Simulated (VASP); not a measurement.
Wanted: the native input for a VASP 6.6.1 run.

- Task: single point
- Functional: r2SCAN
- Dispersion: D4
- Potentials or basis: VASP PAW PBE potentials, release 64 (P)
- Cutoff: 550 eV
- k mesh: 6 × 6 × 6
- Occupations: fermi-dirac, width 0.05 eV
- Spin: no spin polarisation
- Dipole correction: no
- Further INCAR settings: ALGO = Normal; EDIFF = 1e-06; NBANDS = 12

Crystal: P.

```
CELL_PARAMETERS angstrom
1.76783 1.02066 3.20604
-1.76783 1.02066 3.20604
0.00000 -2.04132 3.20604
ATOMIC_POSITIONS crystal
P 0.22708 0.22708 0.22708
P 0.77292 0.77292 0.77292
```

The input as run:

POSCAR

```
P
1.0
    1.7678323574      1.0206586992      3.2060435888
   -1.7678323574      1.0206586992      3.2060435888
    0.0000000000     -2.0413173983      3.2060435888
P
2
Direct
    0.2270800000      0.2270800000      0.2270800000
    0.7729200000      0.7729200000      0.7729200000
```

INCAR.step1

```
ALGO = Normal
EDIFF = 1E-5
ENCUT = 550
GGA = PE
GGA_COMPAT = F
ISMEAR = -1
LASPH = T
LCHARG = F
LREAL = F
LWAVE = T
NBANDS = 12
NELM = 120
PREC = Accurate
SIGMA = 0.05
```

INCAR.step2

```
ALGO = Normal
EDIFF = 1E-6
ENCUT = 550
GGA_COMPAT = F
ISIF = 2
ISMEAR = -1
ISTART = 1
IVDW = 13
LASPH = T
LCHARG = F
LMIXTAU = T
LREAL = F
LWAVE = F
METAGGA = R2SCAN
NBANDS = 12
NELM = 120
PREC = Accurate
SIGMA = 0.05
VDW_A1 = 0.51559235
VDW_A2 = 5.77342911
VDW_S6 = 1.0
VDW_S8 = 0.6018749
```

KPOINTS

```
k-points
0
Gamma
  6 6 6
```

Potentials or basis: VASP PAW PBE potentials, release 64 (P).

Launch:

```sh
$ cat potpaw_PBE.64/P/POTCAR > POTCAR
$ cp INCAR.step1 INCAR
$ mpirun -np 1 vasp_std > vasp.out
$ cp INCAR.step2 INCAR
$ mpirun -np 1 vasp_std > vasp.out
```

Results of the run:

* Pressure: -7.0 GPa
* Largest force: 0.660 eV/Å
* Band gap on the k mesh: zero (bands 5 and 6 overlap by 0.51 eV)
* Dispersion energy per atom: -0.159 eV

Caveat: the cell stands under tension; the PAW data sets were made with another functional, which shifts forces and pressure a little.

Run time: 59 s on 1 thread of Intel(R) Xeon(R) Processor (Emerald Rapids) (shared host), peak memory 0.16 GiB.
